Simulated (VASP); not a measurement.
# Si4Mo3 (Im-3m) in VASP: single point with PBE

Aim: the single point of Si4Mo3 with PBE.

Program: VASP 6.6.1. These are calculated values, not measurements. Logs are shortened: lines on timing, memory, paths and dates and some standing lists are left out, and cuts for length are marked.

## 1. The cell of the first run

The structure is cubic, space group Im-3m (No. 229). The conventional cell has a = 6.010 Å, b = 6.010 Å, c = 6.010 Å, α = 90.00°, β = 90.00°, γ = 90.00°. Within 3.4 Å of Si (site symmetry -3m) lie 6 Mo at 2.60 Å and 6 Si at 3.01 Å. Mo (site symmetry 4/mmm) has 8 Si at 2.60 Å and 4 Mo at 3.01 Å within 3.4 Å.

The cell was generated, and may not be a known phase.

## 2. Single point, PBE

INCAR

```
PREC = Accurate ; ENCUT = 500
EDIFF = 1E-6 ; ISMEAR = 0
SIGMA = 0.2 ; LREAL = F
LASPH = T ; NELM = 120
ALGO = Normal ; ISIF = 2
LWAVE = F ; LCHARG = F
GGA = PE ; NBANDS = 38
GGA_COMPAT = F
```

KPOINTS

```
regular mesh
0
Gamma
  4 4 4
```

POSCAR

```
Si4Mo3
1.0
   -3.0050348124      3.0050348124      3.0050348124
    3.0050348124     -3.0050348124      3.0050348124
    3.0050348124      3.0050348124     -3.0050348124
Si Mo
4 3
Direct
    0.5000000000      0.5000000000      0.5000000000
    0.0000000000      0.0000000000      0.5000000000
    0.0000000000      0.5000000000      0.0000000000
    0.5000000000      0.0000000000      0.0000000000
    0.0000000000      0.5000000000      0.5000000000
    0.5000000000      0.0000000000      0.5000000000
    0.5000000000      0.5000000000      0.0000000000
```

Potentials or basis: VASP PAW PBE potentials, release 64 (Si, Mo_sv).

The run is started by

```sh
cat potpaw_PBE.64/Si/POTCAR potpaw_PBE.64/Mo_sv/POTCAR > POTCAR
mpirun -np 1 vasp_std > vasp.out
```

OUTCAR:

```text
PREC = Accurate
   ENCUT = 500
   EDIFF = 1E-6
   ISMEAR = 0
   LREAL = F
   LASPH = T
   NELM = 120
   ISIF = 2
   GGA = PE

 ion  position               nearest neighbor table
   1  0.500  0.500  0.500-   5 2.60   6 2.60   7 2.60   7 2.60   6 2.60   5 2.60   2 3.01   3 3.01
                             4 3.01   4 3.01   3 3.01   2 3.01
   2  0.000  0.000  0.500-   5 2.60   6 2.60   7 2.60   5 2.60   6 2.60   7 2.60   1 3.01   3 3.01
                             3 3.01   4 3.01   1 3.01   4 3.01
   3  0.000  0.500  0.000-   5 2.60   6 2.60   7 2.60   5 2.60   7 2.60   6 2.60   1 3.01   2 3.01
                             2 3.01   1 3.01   4 3.01   4 3.01
   4  0.500  0.000  0.000-   5 2.60   6 2.60   7 2.60   6 2.60   7 2.60   5 2.60   1 3.01   2 3.01
                             1 3.01   2 3.01   3 3.01   3 3.01
   5  0.000  0.500  0.500-   1 2.60   2 2.60   3 2.60   4 2.60   3 2.60   2 2.60   1 2.60   4 2.60
                             6 3.01   7 3.01   6 3.01   7 3.01
   6  0.500  0.000  0.500-   1 2.60   2 2.60   3 2.60   4 2.60   4 2.60   1 2.60   2 2.60   3 2.60
                             7 3.01   5 3.01   5 3.01   7 3.01
   7  0.500  0.500  0.000-   1 2.60   2 2.60   3 2.60   4 2.60   1 2.60   4 2.60   3 2.60   2 2.60
                             6 3.01   5 3.01   5 3.01   6 3.01

  LATTYP: Found a body centered cubic cell.
 ALAT       =     6.0100696248

  Lattice vectors:

 A1 = (  -3.0050348124,   3.0050348124,   3.0050348124)
 A2 = (   3.0050348124,  -3.0050348124,   3.0050348124)
 A3 = (   3.0050348124,   3.0050348124,  -3.0050348124)

Analysis of symmetry for initial positions (statically):
=====================================================================
 Subroutine PRICEL returns:
 Original cell was already a primitive cell.

 Routine SETGRP: Setting up the symmetry group for a
 body centered cubic supercell.

 Subroutine GETGRP returns: Found 48 space group operations
 (whereof 48 operations were pure point group operations)
 out of a pool of 48 trial point group operations.

The static configuration has the point symmetry O_h .

Analysis of symmetry for dynamics (positions and initial velocities):
=====================================================================
 Subroutine PRICEL returns:
 Original cell was already a primitive cell.

 Routine SETGRP: Setting up the symmetry group for a
 body centered cubic supercell.

 Subroutine GETGRP returns: Found 48 space group operations
 (whereof 48 operations were pure point group operations)
 out of a pool of 48 trial point group operations.

The dynamic configuration has the point symmetry O_h .

 Subroutine INISYM returns: Found 48 space group operations
 (whereof 48 operations are pure point group operations),
 and found     1 'primitive' translations

----------------------------------------------------------------------------------------

                                     Primitive cell

  volume of cell :     108.5447

  direct lattice vectors                    reciprocal lattice vectors
    -3.005034812  3.005034812  3.005034812     0.000000000  0.166387424  0.166387424
     3.005034812 -3.005034812  3.005034812     0.166387424  0.000000000  0.166387424
     3.005034812  3.005034812 -3.005034812     0.166387424  0.166387424  0.000000000

  length of vectors
     5.204872974  5.204872974  5.204872974     0.235307351  0.235307351  0.235307351

  position of ions in fractional coordinates (direct lattice)
     0.500000000  0.500000000  0.500000000
     0.000000000  0.000000000  0.500000000
     0.000000000  0.500000000  0.000000000
     0.500000000  0.000000000  0.000000000
     0.000000000  0.500000000  0.500000000
     0.500000000  0.000000000  0.500000000
     0.500000000  0.500000000  0.000000000

  ion indices of the primitive-cell ions
   primitive index   ion index
                 1           1
                 2           2
                 3           3
                 4           4
                 5           5
                 6           6
                 7           7

----------------------------------------------------------------------------------------

 KPOINTS: regular mesh

Automatic generation of k-mesh.
 Grid dimensions read from file:
 generate k-points for:    4    4    4

 Generating k-lattice:

  Cartesian coordinates                     Fractional coordinates (reciprocal lattice)
     0.000000000  0.041596856  0.041596856     0.250000000  0.000000000  0.000000000
     0.041596856  0.000000000  0.041596856     0.000000000  0.250000000  0.000000000
     0.041596856  0.041596856  0.000000000     0.000000000  0.000000000  0.250000000

  Length of vectors
     0.058826838  0.058826838  0.058826838

  Shift w.r.t. Gamma in fractional coordinates (k-lattice)
     0.000000000  0.000000000  0.000000000

 Subroutine IBZKPT returns following result:
 ===========================================

 Found      8 irreducible k-points:

 Following reciprocal coordinates:
            Coordinates               Weight
  0.000000  0.000000  0.000000      1.000000
  0.250000  0.000000  0.000000     12.000000
  0.500000  0.000000  0.000000      6.000000
  0.250000  0.250000  0.000000     24.000000
  0.250000  0.250000  0.250000      2.000000
 -0.250000  0.250000  0.250000      6.000000
  0.500000  0.500000  0.250000     12.000000
  0.500000  0.500000  0.500000      1.000000
   k-points           NKPTS =      8   k-points in BZ     NKDIM =      8   number of bands    NBANDS=     38
   number of dos      NEDOS =    301   number of ions     NIONS =      7
   total plane-waves  NPLWV =  64000
   dimension x,y,z NGX =    40 NGY =   40 NGZ =   40
   dimension x,y,z NGXF=    80 NGYF=   80 NGZF=   80
   ions per type =               4   3
   NGX,Y,Z   is equivalent  to a cutoff of  12.78, 12.78, 12.78 a.u.
   NGXF,Y,Z  is equivalent  to a cutoff of  25.55, 25.55, 25.55 a.u.
 SYSTEM =  unknown system
   PREC   = accura    normal or accurate (medium, high low for compatibility)
   ISTART =      0    job   : 0-new  1-cont  2-samecut
   ICHARG =      2    charge: 1-file 2-atom 10-const
   ISPIN  =      1    spin polarized calculation?
   LNONCOLLINEAR =      F non collinear calculations
   LSORBIT =      F    spin-orbit coupling
   LASPH  =      T    aspherical Exc in radial PAW
   ENCUT  =  500.0 eV  36.75 Ry    6.06 a.u.   9.49  9.49  9.49*2*pi/ulx,y,z
   NELM   =    120;   NELMIN=  2; NELMDL= -5     # of ELM steps
   EDIFF  = 0.1E-05   stopping-criterion for ELM
   LREAL  =      F    real-space projection
   EDIFFG = 0.1E-04   stopping-criterion for IOM
   NSW    =      0    number of steps for IOM
   IBRION =     -1    ionic relax: 0-MD 1-quasi-New 2-CG
   NFREE  =      0    steps in history (QN), initial steepest desc. (CG)
   ISIF   =      2    stress and relaxation
   ISYM   =      2    0-nonsym 1-usesym 2-fastsym
   POTIM  = 0.5000    time-step for ionic-motion
   TEBEG  =    0.0;   TEEND  =   0.0 temperature during run
   PSTRESS=    0.0 pullay stress
   NELECT =      58.0000    total number of electrons
   NUPDOWN=      -1.0000    fix difference up-down
   EMIN   =  10.00;   EMAX   =-10.00  energy-range for DOS
   EFERMI =   0.00;   METHOD = LEGACY
   ISMEAR =     0;   SIGMA  =   0.20  broadening in eV -4-tet -1-fermi 0-gaus
   EFERMI_NEDOS =   21; number of points for ismear=-14 and -15
   IALGO  =     38    algorithm
   IMIX   =      4    mixing-type and parameters
     AMIX     =   0.40;   BMIX     =  1.00
     AMIX_MAG =   1.60;   BMIX_MAG =  1.00
  volume/ion in A,a.u.               =      15.51       104.64
  Fermi-wavevector in a.u.,A,eV,Ry     =   1.328458  2.510423 24.011589  1.764802
  Thomas-Fermi vector in A             =   2.457694
   LORBIT       =      0    0 simple, 1 ext, 2 COOP (PROOUT), +10 PAW based schemes
   GGA     = PE    functional components
   LHFCALC =     F    Hartree Fock is set to
   AEXX    =    0.0000 exact exchange contribution
   IVDW    =     0    specifies the selected vdW correction
   LEPSILON=     F    determine dielectric tensor
   LRPA    =     F    only Hartree local field effects (RPA)
 non-spin polarized calculation
 Gauss-broadening in eV      SIGMA  =   0.20
  energy-cutoff  :      500.00
  volume of cell :      108.54
 maximum number of plane-waves:      2779
 NGX is ok and might be reduce to    40

 number of electron      58.0000009 magnetization

 Free energy of the ion-electron system (eV)
  ---------------------------------------------------
  ext. energy  EPLUGINS =         0.00000000
  ---------------------------------------------------
  free energy    TOTEN  =       -53.70554103 eV

  energy without entropy =      -53.56496404  energy(sigma->0) =      -53.63525253

 E-fermi :  10.3124     XC(G=0): -11.8399

 val. band max:       10.1924439524   @ k =   0.2500   0.0000   0.0000
 cond. band min:      10.3705968882   @ k =   0.5000   0.5000   0.2500
 fundamental gap:      0.1781529358
 Fermi energy:        10.3123557203

 k-point     1 :       0.0000    0.0000    0.0000
  band No.  band energies     occupation
      1     -50.1880      2.00000
      2     -50.1281      2.00000
      3     -50.1281      2.00000
      4     -24.6059      2.00000
      5     -24.6059      2.00000
      6     -24.6059      2.00000
[... 30 lines left out ...]
     37      13.6166      0.00000
     38      14.3166      0.00000

 k-point     2 :       0.2500    0.0000    0.0000
  band No.  band energies     occupation
      1     -50.1802      2.00000
      2     -50.1357      2.00000
      3     -50.1283      2.00000
      4     -24.6074      2.00000
      5     -24.5467      2.00000
      6     -24.5426      2.00000
[... 30 lines left out ...]
     37      13.5337      0.00000
     38      13.6744      0.00000

 k-point     3 :       0.5000    0.0000    0.0000
  band No.  band energies     occupation
      1     -50.1676      2.00000
      2     -50.1481      2.00000
      3     -50.1284      2.00000
      4     -24.6089      2.00000
      5     -24.4052      2.00000
      6     -24.3947      2.00000
[... 30 lines left out ...]
     37      13.5114      0.00000
     38      13.8653      0.00000

 k-point     4 :       0.2500    0.2500    0.0000
  band No.  band energies     occupation
      1     -50.1677      2.00000
      2     -50.1479      2.00000
      3     -50.1285      2.00000
      4     -24.5489      2.00000
      5     -24.5456      2.00000
      6     -24.3986      2.00000
[... 30 lines left out ...]
     37      13.6276      0.00000
     38      14.4151      0.00000

 k-point     5 :       0.2500    0.2500    0.2500
  band No.  band energies     occupation
      1     -50.1481      2.00000
      2     -50.1481      2.00000
      3     -50.1481      2.00000
      4     -24.4003      2.00000
      5     -24.4003      2.00000
      6     -24.4003      2.00000
[... 30 lines left out ...]
     37      14.6857      0.00000
     38      15.1214      0.00000

 k-point     6 :      -0.2500    0.2500    0.2500
  band No.  band energies     occupation
      1     -50.1759      2.00000
      2     -50.1477      2.00000
      3     -50.1204      2.00000
      4     -24.6103      2.00000
      5     -24.6103      2.00000
      6     -24.4035      2.00000
[... 30 lines left out ...]
     37      14.8045      0.00000
     38      14.8045      0.00000

 k-point     7 :       0.5000    0.5000    0.2500
  band No.  band energies     occupation
      1     -50.1674      2.00000
      2     -50.1598      2.00000
      3     -50.1166      2.00000
      4     -24.6132      2.00000
      5     -24.5543      2.00000
      6     -24.5512      2.00000
[... 30 lines left out ...]
     37      14.9216      0.00000
     38      15.0278      0.00000

 k-point     8 :       0.5000    0.5000    0.5000
  band No.  band energies     occupation
      1     -50.1672      2.00000
      2     -50.1672      2.00000
      3     -50.1093      2.00000
      4     -24.6175      2.00000
      5     -24.6175      2.00000
      6     -24.6175      2.00000
[... 30 lines left out ...]
     37      14.4508      0.00000
     38      16.3485      0.00000

------------------------ aborting loop because EDIFF is reached ----------------------------------------

  FORCE on cell =-STRESS in cart. coord.  units (eV):
  Direction    XX          YY          ZZ          XY          YZ          ZX
  --------------------------------------------------------------------------------------
  -------------------------------------------------------------------------------------
  Total       -0.2344413     -0.2344413     -0.2344413      0.0000000     -0.0000000      0.0000000
  in kB       -3.4604788     -3.4604788     -3.4604788      0.0000000     -0.0000000      0.0000000
  external PRESSURE =      -3.4604788 kB  Pullay stress =       0.0000000 kB

 VOLUME and BASIS-vectors are now :
 -----------------------------------------------------------------------------
  energy-cutoff  :      500.00
  volume of cell :      108.54
      direct lattice vectors                 reciprocal lattice vectors
    -3.005034812  3.005034812  3.005034812     0.000000000  0.166387424  0.166387424
     3.005034812 -3.005034812  3.005034812     0.166387424  0.000000000  0.166387424
     3.005034812  3.005034812 -3.005034812     0.166387424  0.166387424  0.000000000

 POSITION                                       TOTAL-FORCE (eV/Angst)
 -----------------------------------------------------------------------------------
      1.50252      1.50252      1.50252        -0.000000      0.000000     -0.000000
      1.50252      1.50252     -1.50252        -0.000000      0.000000     -0.000000
      1.50252     -1.50252      1.50252        -0.000000      0.000000     -0.000000
     -1.50252      1.50252      1.50252        -0.000000      0.000000     -0.000000
      3.00503      0.00000      0.00000        -0.000000      0.000000      0.000000
      0.00000      3.00503      0.00000        -0.000000     -0.000000     -0.000000
      0.00000      0.00000      3.00503         0.000000     -0.000000      0.000000
 -----------------------------------------------------------------------------------
    total drift:                               -0.000000     -0.000000      0.000000

  FREE ENERGIE OF THE ION-ELECTRON SYSTEM (eV)
  ---------------------------------------------------
  free  energy   TOTEN  =       -53.7055410252 eV

  energy  without entropy=      -53.5649640421  energy(sigma->0) =      -53.63525253
```

Wall time 26 s (1 thread of Intel Xeon 8481C, shared host); peak memory 0.24 GiB.

Results:

* Free energy: -53.7055 eV
* Pressure: -0.3 GPa
* Band gap on the k mesh: zero (bands 29 and 30 overlap by 1.09 eV)

Levels at points of the mesh, in eV from the Fermi level:
```csv
k point,band 26,band 27,band 28,band 29,band 30,band 31,band 32,band 33
"(0.00, 0.00, 0.00)",-0.51,-0.51,-0.51,-0.34,-0.34,0.57,0.57,0.57
"(0.50, 0.00, 0.00)",-0.60,-0.56,-0.46,0.35,0.47,0.80,1.01,1.24
"(0.50, 0.50, 0.50)",-1.73,-0.27,-0.27,0.15,0.15,0.15,3.50,3.50
```

Caveat: the k points lie up to 0.37 Å⁻¹ apart, too coarse for converged energies and pressures of a metal.

The gap in the log of VASP goes by the Fermi energy; the results here count the filled bands.